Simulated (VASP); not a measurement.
Input of a VASP 6.6.1 run:

INCAR

```
SYSTEM = Al4FeCo3
  PREC = Accurate
  ENCUT = 520
  EDIFF = 1E-7
  ISMEAR = 0
  SIGMA = 0.2
  LREAL = .FALSE.
  LASPH = .TRUE.
  NELM = 80
  ALGO = Fast
  ISIF = 2
  LWAVE = .FALSE.
  LCHARG = .TRUE.
  GGA = PE
  LELF = .TRUE.
  LVHAR = .TRUE.
  NBANDS = 34
```

File KPOINTS:

```
Automatic mesh
0
G
  6 6 6
  0 0 0
```

The input POSCAR:

```
Al4FeCo3
1.0
   -2.8544385400      2.8548864808      2.8544449755
    2.8540872366     -2.8551376018      2.8543458408
    2.8539564603      2.8546524831     -2.8546970550
Al Fe Co
4 1 3
Direct
   -0.0000069125      0.5000178099      1.0000276384
    0.5000079925      0.4999937036      0.5000072888
    0.9999989358      0.9999821226      0.4999622365
    0.4999825375     -0.0000055660     -0.0000098284
    0.0000107671      0.0000270904     -0.0000062128
    0.5000269411      0.0000076293      0.5000060750
    0.4999879900      0.5000065028      0.0000084688
   -0.0000082515      0.4999707073      0.5000043338
```

Potentials or basis: VASP PAW PBE potentials, release 64 (Al, Fe, Co).

The run is started by

```bash
$ cat potpaw_PBE.64/Al/POTCAR potpaw_PBE.64/Fe/POTCAR potpaw_PBE.64/Co/POTCAR > POTCAR
$ mpirun -np 1 vasp_std > vasp.out
```

(1) Predict the band gap on the k mesh.

(2) Predict the pressure.

Answers

(1) zero (an odd number of electrons rules out a gap without spin polarisation).

(2) 0.0 GPa.

Caveat: the run has no spin polarisation.

Time and hardware: the PBE single point behind this (8 atoms in its input) took 6.2 min of wall time on one MPI rank of AMD EPYC 9R45 (Zen 5). The host was shared, so the time is rough.
